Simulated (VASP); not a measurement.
Crystal: C4N.

```
CELL_PARAMETERS angstrom
3.92041 0.00000 0.00000
0.00000 3.92041 0.00000
0.00000 0.00000 3.92041
ATOMIC_POSITIONS crystal
C 0.50000 0.00000 0.00000
C 0.00000 0.50000 0.00000
C 0.00000 0.00000 0.50000
C 0.50000 0.50000 0.50000
N 0.00000 0.00000 0.00000
```

The cell was generated, and may not be a known phase.

| Property | Result |
| --- | --- |
| Program | VASP 6.6.1 |
| Task | relaxation of cell and atoms |
| Functional | PBE |
| Dispersion | D3(BJ) |
| Potentials or basis | VASP PAW PBE potentials, release 64 (C, N) |
| Cutoff | 600 eV |
| k mesh | 4 × 4 × 4 |
| Occupations | gaussian, width 0.1 eV |
| Spin | no spin polarisation |

At the start: pressure -29.2 GPa; volume 12.05 Å³/atom.

How do energy, volume and symmetry change on relaxing?

Over 8 steps the energy falls by 666.4 meV/atom and the volume is 7.25 Å³/atom (-39.8 %); space group Pm-3m (No. 221, to 0.1 Å) before and after.

Step by step:
| step | energy change (eV) | largest force (eV/Å) | pressure (GPa) | volume (Å³) |
| --- | --- | --- | --- | --- |
| 1 | 0.0000 | 0.0000 | -29.20 | 60.25 |
| 2 | -2.8022 | 0.0000 | -21.93 | 43.06 |
| 3 | -3.1065 | 0.0000 | 31.42 | 33.64 |
| 4 | -3.2598 | 0.0000 | -9.40 | 38.42 |
| 5 | -3.3314 | 0.0000 | -0.90 | 36.40 |
| 6 | -3.3305 | 0.0000 | 1.77 | 36.00 |
| 7 | -3.3311 | 0.0000 | -1.26 | 36.45 |
| 8 | -3.3319 | 0.0000 | 0.00 | 36.25 |

Final structure:
```
C N
1.0
     3.30964    0.00000    0.00000
     0.00000    3.30964    0.00000
     0.00000    0.00000    3.30964
C N
4 1
Cartesian
  1.6548 0.0000 0.0000
  0.0000 1.6548 0.0000
  0.0000 0.0000 1.6548
  1.6548 1.6548 1.6548
  0.0000 0.0000 0.0000
```

Caveat: the k points lie up to 0.47 Å⁻¹ apart in the final cell, too coarse for converged energies and pressures of a metal; the volume moved by over 15 % at a fixed basis, so the end points are rough; an odd number of electrons without spin polarisation forces a metal; a magnetic or distorted state may lie lower.

The PBE+D3(BJ) cell relaxation behind this (5 atoms in its input) took 59 s of wall time on one MPI rank of Intel Xeon (Emerald Rapids). The command was `mpirun -np 1 vasp_std > vasp.out`. The host was shared, so the time is rough.
